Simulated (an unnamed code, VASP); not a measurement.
**As2Pt in VASP and in the unnamed code**

```
As Pt
1.0
     6.11754    0.00000    0.00000
     0.00000    6.11754    0.00000
     0.00000    0.00000    6.11754
As Pt
8 4
Direct
  0.38351 0.38351 0.38351
  0.11649 0.61649 0.88351
  0.88351 0.11649 0.61649
  0.61649 0.88351 0.11649
  0.61649 0.61649 0.61649
  0.88351 0.38351 0.11649
  0.11649 0.88351 0.38351
  0.38351 0.11649 0.88351
  0.00000 0.00000 0.00000
  0.50000 0.00000 0.50000
  0.50000 0.50000 0.00000
  0.00000 0.50000 0.50000
```

Alike in both runs: task single point; functional PBE; k mesh 4 × 4 × 4; no spin polarisation.

|  | VASP | unnamed code |
| --- | --- | --- |
| version | VASP 6.6.1 | unnamed code |
| potentials or method | VASP PAW PBE potentials, release 64 (As, Pt) | plane waves, PAW |
| plane-wave cutoff (eV) | 500 | 420 |
| occupations | gaussian, width 0.01 eV | fixed |
| valence electrons in the cell | 80 | 192 |

|  | VASP | unnamed code | unnamed code less VASP |
| --- | --- | --- | --- |
| gap on the k mesh at the Fermi level (eV) | 0.21 | 0.22 | +0.010 |
| pressure (GPa) | -3.7 | -3.7 | -0.01 |
| rms of the force components (eV/Å) | 0.005 | 0.019 | +0.0137 |

Atom by atom the forces differ by 0.014 eV/Å (rms over components). VASP's potentials hold 80 valence electrons a cell and the unnamed code's 192, so a difference there can come from the potentials and not from the codes.

Neither program's run includes spin-orbit coupling.

Cost of the runs:

- unnamed code: 6.5 s of wall time on 2 threads of an Arm Neoverse V2, started by `dft run input.yaml --threads 2 --pin off --max-ram 3686MiB --backend cpu --events-out ev --progress --plain --runs-dir out`.

Each run was timed once on a host shared with other jobs, which can slow it. A run may also have computed things that aren't shown. The unnamed code was a development build. These times show the scale of the cost.
